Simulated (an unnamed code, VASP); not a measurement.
## One calculation of Be2C, two programs

INCAR

```
PREC     = Accurate       # precision mode
ENCUT    = 600            # plane-wave cutoff, eV
EDIFF    = 1E-6           # SCF threshold, eV
ISMEAR   = -1             # smearing method
SIGMA    = 0.05           # smearing width, eV
LREAL    = False          # projectors in reciprocal space
LASPH    = True           # aspherical terms in the spheres
NELM     = 120            # most SCF steps
ALGO     = Normal         # electronic algorithm
ISIF     = 2              # what is computed and relaxed
LWAVE    = False          # write WAVECAR
LCHARG   = True           # write CHGCAR
GGA      = CA             # functional
LELF     = True           # ELF
LVHAR    = True         
NBANDS   = 11             # bands
GGA_COMPAT= False
```

KPOINTS

```
Automatic mesh
0
Gamma
  11 11 11
```

The input POSCAR:

```
Be2C
1.0
    0.0000000000      2.1934901093      2.1934901093
    2.1934901093      0.0000000000      2.1934901093
    2.1934901093      2.1934901093      0.0000000000
C Be
1 2
Direct
    0.0000000000      0.0000000000      0.0000000000
    0.7500000000      0.7500000000      0.7500000000
    0.2500000000      0.2500000000      0.2500000000
```

input.yaml

```yaml
crystal:
  lattice:
    - [0.0, 2.1934901093, 2.1934901093]
    - [2.1934901093, 0.0, 2.1934901093]
    - [2.1934901093, 2.1934901093, 0.0]
  atoms:
    - { symbol: C, position: [0.0, 0.0, 0.0] }
    - { symbol: Be, position: [0.75, 0.75, 0.75] }
    - { symbol: Be, position: [0.25, 0.25, 0.25] }
hamiltonian:
  xc: lda
  pseudopotentials: { kind: paw }
kpoints:
  mp_grid: { grid: [11, 11, 11] }
scf:
  occupations: { method: fermi_dirac, width: 0.05 }
output:
  forces: true
  stress: true
  eigenvalues: true
```

Alike in both runs: task single point; functional LDA; k mesh 11 × 11 × 11; occupations fermi-dirac, width 0.05 eV; no spin polarisation.

```csv
,VASP,unnamed code
version,VASP 6.6.1,unnamed code
potentials or method,"VASP PAW LDA potentials, release 64 (C, Be)",unnamed-code PAW
plane-wave cutoff (eV),600,420
valence electrons in the cell,8,8
```

```tsv
	VASP	unnamed code	unnamed code less VASP
gap on the k mesh at the Fermi level (eV)	1.25	1.26	+0.007
least direct gap on the mesh (eV)	3.95	3.96	+0.005
pressure (GPa)	-15.1	-15.4	-0.39
```

LDA's correlation is that of Perdew and Zunger in VASP and of Perdew and Wang (1992) in the unnamed code.

Noted on the unnamed code's run: odd divisions of the mesh miss points on the zone boundary, where band edges often lie, so the gap on the mesh can be too wide.

Run times:

- unnamed code: 0.42 s of wall time on 2 threads of an AMD EPYC 7B13 (Zen 3), started by `dft run input.yaml --threads 2 --pin off --max-ram 5632MiB --backend cpu --events-out ev --progress --plain --runs-dir out`.

Each time is that of a single run on a shared host, so it is rough. A time includes anything else that the run computed. The unnamed code was a development build.
